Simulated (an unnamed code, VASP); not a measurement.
**WSe2: VASP beside the unnamed code**

Contents of INCAR:

```
  PREC = Accurate
  ENCUT = 520
  EDIFF = 1E-7
  ISMEAR = 0
  SIGMA = 0.1
  LREAL = F
  LASPH = T
  NELM = 60
  ALGO = Normal
  ISIF = 2
  LWAVE = F
  LCHARG = T
  GGA = CA
  LELF = T
  LVHAR = T
  NBANDS = 35
```

File KPOINTS:

```
regular mesh
0
Gamma
  6 6 2
```

The input POSCAR:

```
WSe2
1.0
    3.3199329200      0.0000000000      0.0000000000
   -1.6599664600      2.8751462500      0.0000000000
    0.0000000000      0.0000000000     13.7371873000
W Se
2 4
Direct
    0.6666666700      0.3333333300      0.7500000000
    0.3333333300      0.6666666700      0.2500000000
    0.3333333300      0.6666666700      0.8710007900
    0.6666666700      0.3333333300      0.3710007900
    0.3333333300      0.6666666700      0.6289992100
    0.6666666700      0.3333333300      0.1289992100
```

Input for the unnamed code:

```yaml
crystal:
  lattice:
    - [3.31993292, 0.0, 0.0]
    - [-1.65996646, 2.87514625, 0.0]
    - [0.0, 0.0, 13.7371873]
  atoms:
    - { symbol: W, position: [0.66666667, 0.33333333, 0.75] }
    - { symbol: W, position: [0.33333333, 0.66666667, 0.25] }
    - { symbol: Se, position: [0.33333333, 0.66666667, 0.87100079] }
    - { symbol: Se, position: [0.66666667, 0.33333333, 0.37100079] }
    - { symbol: Se, position: [0.33333333, 0.66666667, 0.62899921] }
    - { symbol: Se, position: [0.66666667, 0.33333333, 0.12899921] }
basis:
  ecutwfc: 600.0
kpoints:
  mp_grid: { grid: [6, 6, 2] }
hamiltonian:
  xc: lda
  pseudopotentials: { kind: paw, paw: { folder: soft_1 } }
scf:
  occupations: { method: gaussian, width: 0.1 }
output:
  forces: true
  stress: true
  eigenvalues: true
```

Alike in both runs: task single point; functional LDA; k mesh 6 × 6 × 2; occupations gaussian, width 0.1 eV; no spin polarisation.

```csv
,VASP,unnamed code
version,VASP 6.6.1,unnamed code
potentials or method,"VASP PAW LDA potentials, release 64 (W_sv, Se)","scalar-relativistic, plane waves, PAW"
plane-wave cutoff (eV),520,600
valence electrons in the cell,52,92
```

The unnamed code gave:

```
gap on the k mesh at the Fermi level (eV)                     : 1.16
least direct gap on the mesh (eV)                             : 1.44
pressure (GPa)                                                : -5.3
traceless stress, the component that is largest in VASP (GPa) : 1.09
rms of the force components (eV/Å)                            : 0.154
```

Problem. Which values does VASP return?

Solution. gap on the k mesh at the Fermi level (eV): 1.15; least direct gap on the mesh (eV): 1.45; pressure (GPa): -4.7; traceless stress, the component that is largest in VASP (GPa): 1.20; rms of the force components (eV/Å): 0.110.

The unnamed code warns that its potentials were made for another functional, while VASP's fit it. LDA's correlation is that of Perdew and Zunger in VASP and of Perdew and Wang (1992) in the unnamed code. Atom by atom the forces differ by 0.044 eV/Å (rms over components). VASP's potentials hold 52 valence electrons a cell and the unnamed code's 92, so a difference there can come from the potentials and not from the codes.

Spin-orbit coupling is off throughout.

How long it took:

- unnamed code: 5.7 s of wall time on 4 threads of an Intel Xeon Platinum 8259CL (Skylake/Cascade Lake), started by `dft run input.yaml --threads 4 --pin off --max-ram 12288MiB --backend cpu --events-out ev --progress --plain --runs-dir out`.

Each time is that of a single run on a host shared with other jobs, which can slow it. A time includes anything else that the run computed. The unnamed code was a development build. These times show the scale of the cost.
